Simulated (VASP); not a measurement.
Set up this calculation in VASP 6.6.1, as the native input.

```
Task                   : single point
Functional             : LDA
Potentials or basis    : VASP PAW LDA potentials, release 64 (Cu)
Cutoff                 : 520 eV
k mesh                 : 24 × 24 × 24
Occupations            : gaussian, width 0.15 eV
Spin                   : no spin polarisation
Dipole correction      : no
Further INCAR settings : ALGO = Fast; EDIFF = 1e-06; NBANDS = 12
```

The structure of Cu lies in POSCAR:

```
Cu
1.0
   -1.4498389376      1.4498389376      1.4038790433
    1.4498389376     -1.4498389376      1.4038790433
    1.4498389376      1.4498389376     -1.4038790433
Cu
1
Direct
    0.0000000000      0.0000000000      0.0000000000
```

One way to write it, as run:

INCAR

```
SYSTEM = Cu
PREC = Accurate ; ENCUT = 520
EDIFF = 1E-6 ; ISMEAR = 0
SIGMA = 0.15 ; LREAL = .False.
LASPH = .True. ; NELM = 100
ALGO = Fast ; ISIF = 2
LWAVE = .False. ; LCHARG = .False.
NBANDS = 12
```

KPOINTS

```
regular mesh
0
Gamma
  24 24 24
  0 0 0
```

Potentials or basis: VASP PAW LDA potentials, release 64 (Cu).

Run with:

```console
$ cat potpaw_LDA.64/Cu/POTCAR > POTCAR
$ mpirun -np 1 vasp_std > vasp.out
```

It gave:

```json
{
  "Pressure": "-10.9 GPa",
  "Band gap on the k mesh": "zero (an odd number of electrons rules out a gap without spin polarisation)"
}
```

Caveat: the cell stands under tension.

Run time: 48 s on 1 thread of Intel(R) Xeon(R) 6975P-C (Granite Rapids) (shared host), peak memory 0.24 GiB.
